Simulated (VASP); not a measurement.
Si4C:

```xyz
10
Lattice="2.8912 0.0000 0.0000 -1.4456 2.5039 0.0000 0.0000 0.0000 21.8675" Properties=species:S:1:pos:R:3 pbc="T T T"
Si    0.0000    1.6692   18.8569
Si    0.0000    1.6692    1.1069
Si    0.0000    1.6692    5.1917
Si    0.0000    1.6692    7.6174
Si    1.4456    0.8346   16.6758
Si    1.4456    0.8346   20.7606
Si    1.4456    0.8346    3.0106
Si    1.4456    0.8346   14.2501
C     0.0000    1.6692   15.5429
C     1.4456    0.8346    6.3247
```

| Quantity | Value |
| --- | --- |
| Program | VASP 6.6.1 |
| Task | relaxation of cell and atoms |
| Functional | PBE |
| Potentials or basis | VASP PAW PBE potentials, release 64 (Si, C) |
| Cutoff | 600 eV |
| k mesh | 12 × 12 × 2 |
| Occupations | gaussian, width 0.1 eV |
| Spin | no spin polarisation |

At the start: pressure -0.0 GPa; volume 15.83 Å³/atom.

Where does the relaxation end?

Over 14 steps the energy falls by 8.1 meV/atom and the volume is 15.84 Å³/atom (+0.1 %); space group P-3m1 (No. 164, to 0.1 Å) before and after.

Step by step:
| step | energy change (eV) | largest force (eV/Å) | pressure (GPa) | volume (Å³) |
| --- | --- | --- | --- | --- |
| 1 | 0.0000 | 0.4786 | -0.02 | 158.30 |
| 2 | -0.0410 | 0.3690 | -0.27 | 158.25 |
| 3 | -0.0461 | 0.3623 | -0.45 | 158.13 |
| 4 | -0.0573 | 0.2634 | -0.42 | 158.20 |
| 5 | -0.0595 | 0.3969 | 0.86 | 157.05 |
| 6 | -0.0652 | 0.1737 | 0.26 | 157.57 |
| 7 | -0.0720 | 0.1661 | 0.14 | 157.83 |
| 8 | -0.0770 | 0.1563 | -0.07 | 158.35 |
| 9 | -0.0797 | 0.0839 | 0.14 | 158.24 |
| 10 | -0.0797 | 0.0884 | 0.15 | 158.23 |
| 11 | -0.0798 | 0.1218 | -0.13 | 158.54 |
| 12 | -0.0806 | 0.0316 | -0.01 | 158.39 |
| 13 | -0.0807 | 0.0112 | 0.03 | 158.39 |
| 14 | -0.0807 | 0.0089 | 0.04 | 158.39 |

Final structure:
```
Si C
1.0
     2.87063    0.00000    0.00000
    -1.43531    2.48604    0.00000
     0.00000    0.00000   22.19504
Si C
8 2
Direct
  0.33333 0.66667 0.85768
  0.33333 0.66667 0.05107
  0.33333 0.66667 0.23804
  0.33333 0.66667 0.34714
  0.66667 0.33333 0.76196
  0.66667 0.33333 0.94893
  0.66667 0.33333 0.14232
  0.66667 0.33333 0.65286
  0.33333 0.66667 0.71143
  0.66667 0.33333 0.28857
```

Caveat: the highest band is partly filled, so the run has too few bands; the relaxation moved the vacuum too, so the length across it says nothing of the material.

The PBE cell relaxation behind this (10 atoms in its input) took 12 min of wall time on one MPI rank of Intel Xeon 6975P-C (Granite Rapids). The command was `mpirun -np 1 vasp_std > vasp.out`. The host was shared, so the time is rough.
